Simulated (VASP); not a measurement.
A run of VASP 6.6.1 is set up as follows.

File INCAR:

```
PREC = Accurate
ENCUT = 600
EDIFF = 1E-6
ISMEAR = 0
SIGMA = 0.15
LREAL = False
LASPH = True
NELM = 200
ALGO = Normal
ISIF = 2
LWAVE = False
LCHARG = True
ISPIN = 2
MAGMOM = 2 2 0 0 0
LORBIT = 11
LMAXMIX = 4
GGA = PE
LELF = True
LVHAR = True
NBANDS = 32
GGA_COMPAT = False
```

The input KPOINTS:

```
regular mesh
0
Gamma
  3 3 3
```

File POSCAR:

```
Ni2SeF2
1.0
    3.6896624849      0.0000000000      0.0000000000
    0.0000000000      3.6896624849      0.0000000000
    0.0000000000      0.0000000000      5.1979685183
Ni Se F
2 1 2
Direct
    0.0000000000      0.0000000000      0.0000000000
    0.5000000000      0.5000000000      0.5000000000
    0.5000000000      0.5000000000      0.0000000000
    0.0000000000      0.5000000000      0.5000000000
    0.5000000000      0.0000000000      0.5000000000
```

Potentials or basis: VASP PAW PBE potentials, release 64 (Ni, Se, F).

Run with:

```console
$ cat potpaw_PBE.64/Ni/POTCAR potpaw_PBE.64/Se/POTCAR potpaw_PBE.64/F/POTCAR > POTCAR
$ mpirun -np 1 vasp_std > vasp.out
```

(1) What does it give for the pressure?

(2) Predict the net moment.

Results:

(1) 0.2 GPa.

(2) 1.03 μB per cell.

Caveat: the k points lie up to 0.57 Å⁻¹ apart.

The PBE single point behind this (5 atoms in its input) took 81 s (wall time) on one MPI rank of Intel Xeon (Emerald Rapids). The host was shared with other jobs.
